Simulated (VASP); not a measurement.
ZrS2: single point with PBE

The system is ZrS2.

```
CELL_PARAMETERS angstrom
3.69138 0.00000 0.00000
-1.84569 3.19683 0.00000
0.00000 0.00000 6.04108
ATOMIC_POSITIONS crystal
Zr 0.00000 0.00000 0.00000
S 0.66667 0.33333 0.76209
S 0.33333 0.66667 0.23791
```

* Program: VASP 6.6.1
* Task: single point
* Functional: PBE
* Potentials or basis: VASP PAW PBE potentials, release 64 (Zr_sv, S)
* Cutoff: 500 eV
* k mesh: 6 × 6 × 2
* Occupations: gaussian, width 0.01 eV
* Spin: no spin polarisation
* Dipole correction: no
* Further INCAR settings: ALGO = Normal; EDIFF = 1e-06; NBANDS = 19

* Pressure: 0.5 GPa
* Largest force: 0.038 eV/Å
* Band gap on the k mesh: 1.07 eV (least direct gap 1.64 eV)

Forces on the atoms (eV/Å):
```
Zr   0.000  0.000  0.000
S    0.000  0.000 -0.038
S    0.000  0.000  0.038
```

Stress tensor (GPa, compression positive):
```
0.21 0.00 0.00
0.00 0.21 0.00
0.00 0.00 1.18
```

Levels at points of the mesh, in eV from the valence-band top:
```
           k point  band 8  band 9  band 10  band 11  band 12  band 13  band 14  band 15  band 16  band 17
(0.00, 0.00, 0.00)   -2.72   -2.72    -0.04    -0.04     0.00     1.64     1.64     2.47     5.05     5.05
(0.50, 0.00, 0.00)   -2.51   -2.39    -2.30    -1.60    -1.12     1.24     3.29     3.55     5.73     5.99
(0.00, 0.00, 0.50)   -2.69   -2.69    -1.52    -0.14    -0.14     1.61     1.61     2.79     5.34     5.34
(0.50, 0.00, 0.50)   -3.00   -2.51    -2.16    -0.92    -0.75     1.07     3.28     3.55     5.34     5.94
```

It took 32 s on 1 thread of Intel Xeon 8259CL, on a shared host, peak memory 0.19 GiB.

Caveat: the k points lie up to 0.52 Å⁻¹ apart; this functional lacks dispersion, which binds layers or chains, so the pressure and a relaxed spacing across them are unreliable. A k mesh can miss the band edges.
